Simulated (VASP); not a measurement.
Set up this calculation in VASP 6.6.1, as the native input.

- Task: single point
- Functional: PBE
- Potentials or basis: VASP PAW PBE potentials, release 64 (Zn, Se)
- Cutoff: 500 eV
- k mesh: 8 × 8 × 8
- Occupations: gaussian, width 0.05 eV
- Spin: no spin polarisation
- Dipole correction: no
- Further INCAR settings: ALGO = Normal; EDIFF = 1e-06; NBANDS = 16

The structure of ZnSe lies in POSCAR:

```
ZnSe
1.0
    0.0000000000      2.8444257403      2.8659201414
    2.8874145425      0.0000000000      2.8659201414
    2.8874145425      2.8444257403      0.0000000000
Zn Se
1 1
Direct
    0.0000000000      0.0000000000      0.0000000000
    0.7500000000      0.7500000000      0.7500000000
```

This cell differs from its parent crystal: strain +0.0075 x Voigt [1, -1, 0, 0, 0, 0].

These files were run (other wordings do the same):

INCAR

```
PREC = Accurate ; ENCUT = 500
EDIFF = 1E-6 ; ISMEAR = 0
SIGMA = 0.05 ; LREAL = F
LASPH = T ; NELM = 120
ALGO = Normal ; ISIF = 2
LWAVE = F ; LCHARG = F
GGA = PE ; NBANDS = 16
GGA_COMPAT = F
```

KPOINTS

```
regular mesh
0
Gamma
  8 8 8
```

Potentials or basis: VASP PAW PBE potentials, release 64 (Zn, Se).

Launch:

```sh
$ cat potpaw_PBE.64/Zn/POTCAR potpaw_PBE.64/Se/POTCAR > POTCAR
$ mpirun -np 1 vasp_std > vasp.out
```

Results of the run:

The pressure is 0.2 GPa. The band gap on the k mesh is 1.13 eV.

Caveat: the cell differs from its parent crystal (strain +0.0075 x Voigt [1, -1, 0, 0, 0, 0]).

Wall time 58 s on 1 thread of Intel(R) Xeon(R) Platinum 8259CL CPU @ 2.50GHz (Skylake/Cascade Lake), with other jobs on the host, peak memory 0.22 GiB.
